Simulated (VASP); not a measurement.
# Co (P6_3/mmc) in VASP: notebook, part 2 of 2

VASP 6.6.1. The steps go on from the part before.

## 5. Relaxation of cell and atoms, PBE, collinear spin, ferromagnetic start

This run uses another cell than the first one, of 11.07 Å³/atom.

Input file INCAR:

```
SYSTEM = Co
  PREC = Accurate
  ENCUT = 600
  EDIFF = 1E-7
  ISMEAR = -1
  SIGMA = 0.05
  LREAL = .False.
  LASPH = .True.
  NELM = 150
  ALGO = Normal
  ISIF = 3
  LWAVE = .False.
  LCHARG = .False.
  ISPIN = 2
  MAGMOM = 1.7 1.7
  LORBIT = 11
  LMAXMIX = 4
  GGA = PE
  IBRION = 2
  NSW = 80
  EDIFFG = -0.01
```

Input file KPOINTS:

```
Automatic mesh
0
Gamma
  14 14 8
  0 0 0
```

Input file POSCAR:

```
Co
1.0
    2.5070990085      0.0000000000      0.0000000000
   -1.2535495042      2.1712114311      0.0000000000
    0.0000000000      0.0000000000      4.0686000000
Co
2
Direct
    0.3333333333      0.6666666667      0.2500000000
    0.6666666667      0.3333333333      0.7500000000
```

Potentials or basis: VASP PAW PBE potentials, release 64 (Co).

Run with:

```
$ cat potpaw_PBE.64/Co/POTCAR > POTCAR
$ mpirun -np 1 vasp_std > vasp.out
```

OUTCAR:

```text
SYSTEM = Co
   PREC = Accurate
   ENCUT = 600
   EDIFF = 1E-7
   ISMEAR = -1
   LREAL = .False.
   LASPH = .True.
   NELM = 150
   ISIF = 3
   ISPIN = 2
   LORBIT = 11
   GGA = PE
   IBRION = 2
   NSW = 80
   EDIFFG = -0.01

 ion  position               nearest neighbor table
   1  0.333  0.667  0.250-   2 2.50   2 2.50   2 2.50   2 2.50   2 2.50   2 2.50
   2  0.667  0.333  0.750-   1 2.50   1 2.50   1 2.50   1 2.50   1 2.50   1 2.50

  LATTYP: Found a hexagonal cell.
 ALAT       =     2.5070990085
 C/A-ratio  =     1.6228318013

  Lattice vectors:

 A1 = (   2.5070990085,   0.0000000000,   0.0000000000)
 A2 = (  -1.2535495042,   2.1712114311,   0.0000000000)
 A3 = (   0.0000000000,   0.0000000000,   4.0686000000)

Analysis of symmetry for initial positions (statically):
=====================================================================
 Subroutine PRICEL returns:
 Original cell was already a primitive cell.

 Routine SETGRP: Setting up the symmetry group for a
 hexagonal supercell.

 Subroutine GETGRP returns: Found 24 space group operations
 (whereof 12 operations were pure point group operations)
 out of a pool of 24 trial point group operations.

The static configuration has the point symmetry D_3d.
 The point group associated with its full space group is D_6h.

Analysis of symmetry for dynamics (positions and initial velocities):
=====================================================================
 Subroutine PRICEL returns:
[... 189 lines left out ...]
      3       7.3782      1.00000
      4       7.4169      1.00000
      5       7.4169      1.00000
      6       7.7139      1.00000
      7       7.7139      1.00000
      8       8.0586      1.00000
      9       8.0586      1.00000
     10       9.1106      1.00000
     11       9.1106      1.00000
     12       9.8747      0.87425
[... 960 lines left out ...]
--------------------------------------- Ionic step        4  -------------------------------------------

 number of electron      17.9999995 magnetization       3.1385634

 Free energy of the ion-electron system (eV)
  ---------------------------------------------------
  ext. energy  EPLUGINS =         0.00000000
  ---------------------------------------------------
  free energy    TOTEN  =       -14.07348873 eV

  energy without entropy =      -14.05754161  energy(sigma->0) =      -14.06551517

 E-fermi :  10.3313     XC(G=0): -13.4335

 val. band max:       10.3254642475   @ k =   0.2143   0.1429   0.0000
 cond. band min:      10.3361972384   @ k =   0.4286   0.0000   0.2500
 fundamental gap:      0.0107329909
 Fermi energy:        10.3312817500

 spin component 1

 k-point     1 :       0.0000    0.0000    0.0000
  band No.  band energies     occupation
      1       1.3970      1.00000
      2       5.1918      1.00000
      3       7.7337      1.00000
      4       7.7506      1.00000
      5       7.7506      1.00000
      6       8.0658      1.00000
      7       8.0658      1.00000
      8       8.4106      1.00000
      9       8.4106      1.00000
     10       9.5216      1.00000
     11       9.5216      1.00000
     12      10.2661      0.78650
[... 882 lines left out ...]
  FREE ENERGIE OF THE ION-ELECTRON SYSTEM (eV)
  ---------------------------------------------------
  free  energy   TOTEN  =       -14.0734887282 eV

  energy  without entropy=      -14.0575416051  energy(sigma->0) =      -14.06551517

 reached required accuracy - stopping structural energy minimisation

 total charge

# of ion       s       p       d       tot
------------------------------------------
    1        0.490   0.524   7.270   8.283
    2        0.490   0.524   7.270   8.283
--------------------------------------------------
tot          0.979   1.048  14.539  16.567

 magnetization (x)

# of ion       s       p       d       tot
------------------------------------------
    1       -0.016  -0.056   1.662   1.590
    2       -0.016  -0.056   1.662   1.590
--------------------------------------------------
tot         -0.032  -0.113   3.324   3.179
```

CONTCAR:

```text
Co
   1.00000000000000
     2.4892672860445630   -0.0000000000004115    0.0000000000000000
    -1.2446336429729934    2.1557687064619264   -0.0000000000000000
    -0.0000000000000000    0.0000000000000000    4.0229106635218317
  Co
     2
Direct
     0.3333333332999970    0.6666666667000030    0.2500000000000000
     0.6666666667000030    0.3333333332999970    0.7500000000000000

  0.00000000E+00  0.00000000E+00  0.00000000E+00
  0.00000000E+00  0.00000000E+00  0.00000000E+00
```

Wall time 6.9 min (1 thread of AMD EPYC 7R13, shared host); peak memory 0.21 GiB.

What came out:

| Item | Value |
| --- | --- |
| Free energy | -14.0735 eV |
| Relaxed volume | 10.79 Å³/atom |
| Relaxed cell | a = 2.489 Å, b = 2.489 Å, c = 4.023 Å, α = 90.00°, β = 90.00°, γ = 120.00° |
| Space group after relaxing (to 0.1 Å) | P6_3/mmc (No. 194) |
| Energy gained by relaxing | 4.5 meV/atom |
| Ionic steps | 4 |
| Pressure after relaxing | 0.0 GPa |
| Net moment | 3.14 μB per cell |
| Site moments | Co +1.59 μB |
| Valence electrons inside the program's atomic spheres | Co 8.28 |

Step by step:
```csv
step,energy change (eV),largest force (eV/Å),pressure (GPa),volume (Å³)
1,0.0000,0.0000,-4.84,22.15
2,-0.0014,0.0000,5.10,21.09
3,-0.0090,0.0000,0.04,21.58
4,-0.0090,0.0000,0.01,21.59
```

Final structure:
```xyz
2
Lattice="2.4893 0.0000 0.0000 -1.2446 2.1558 0.0000 0.0000 0.0000 4.0229" Properties=species:S:1:pos:R:3 pbc="T T T"
Co    0.0000    1.4372    1.0057
Co    1.2446    0.7186    3.0172
```

Levels at points of the mesh, in eV from the Fermi level:
Spin up:
| k point | band 6 | band 7 | band 8 | band 9 | band 10 | band 11 | band 12 | band 13 | band 14 | band 15 |
| --- | --- | --- | --- | --- | --- | --- | --- | --- | --- | --- |
| (0.00, 0.00, 0.00) | -2.27 | -2.27 | -1.92 | -1.92 | -0.81 | -0.81 | -0.07 | 6.42 | 22.01 | 24.62 |
| (0.50, 0.00, 0.00) | -2.50 | -2.17 | -0.68 | -0.58 | -0.53 | 1.33 | 3.35 | 9.74 | 10.40 | 12.79 |
| (0.00, 0.00, 0.50) | -2.65 | -2.65 | -2.65 | -1.12 | -1.12 | -1.12 | -1.12 | 15.11 | 15.11 | 22.74 |
| (0.50, 0.00, 0.50) | -1.79 | -1.04 | -1.04 | -0.59 | -0.59 | 1.62 | 1.62 | 7.31 | 7.31 | 18.41 |
Spin down:
| k point | band 3 | band 4 | band 5 | band 6 | band 7 | band 8 | band 9 | band 10 | band 11 | band 12 |
| --- | --- | --- | --- | --- | --- | --- | --- | --- | --- | --- |
| (0.00, 0.00, 0.00) | -1.00 | -0.98 | -0.98 | -0.61 | -0.61 | -0.19 | -0.19 | -0.14 | 1.04 | 1.04 |
| (0.50, 0.00, 0.00) | -3.27 | -1.87 | -1.14 | -1.05 | -0.63 | 1.16 | 1.30 | 1.33 | 2.53 | 4.30 |
| (0.00, 0.00, 0.50) | -1.55 | -1.55 | -1.05 | -1.05 | -1.05 | -1.05 | 0.70 | 0.70 | 0.70 | 0.70 |
| (0.50, 0.00, 0.50) | -2.40 | -2.40 | -0.08 | -0.08 | 0.24 | 0.24 | 1.26 | 1.26 | 2.21 | 2.21 |

## 6. Summary

| task | cell | cutoff (eV) | smearing | gap on the mesh (eV) | pressure (GPa) | moment (μB) |
| --- | --- | --- | --- | --- | --- | --- |
| single point | a = 2.494, b = 2.494, c = 4.028 Å, angles 90.0, 90.0, 120.0°, 2 atoms | 520 | gaussian 0.1 eV | none | -1.0 | 3.14 |
| single point | a = 2.494, b = 2.494, c = 4.028 Å, angles 90.0, 90.0, 120.0°, 2 atoms | 520 | gaussian 0.2 eV | none | -0.6 | 3.17 |
| single point | a = 2.494, b = 2.494, c = 4.028 Å, angles 90.0, 90.0, 120.0°, 2 atoms | 520 | gaussian 0.3 eV | none | -0.2 | 3.19 |
| relaxation of cell and atoms | relaxed from a = 2.507, b = 2.507, c = 4.069 Å, angles 90.0, 90.0, 120.0°, 2 atoms | 600 | fermi-dirac 0.05 eV | none | 0.0 | 3.14 |

Alike in all rows: level PBE; potentials or basis VASP PAW PBE potentials, release 64 (Co); spin collinear, ferromagnetic start; k mesh 14 × 14 × 8.

Caveats: so wide a smearing shifts energies and pressures (at least some runs).

Absolute energies hang on the potentials; compare differences alone.
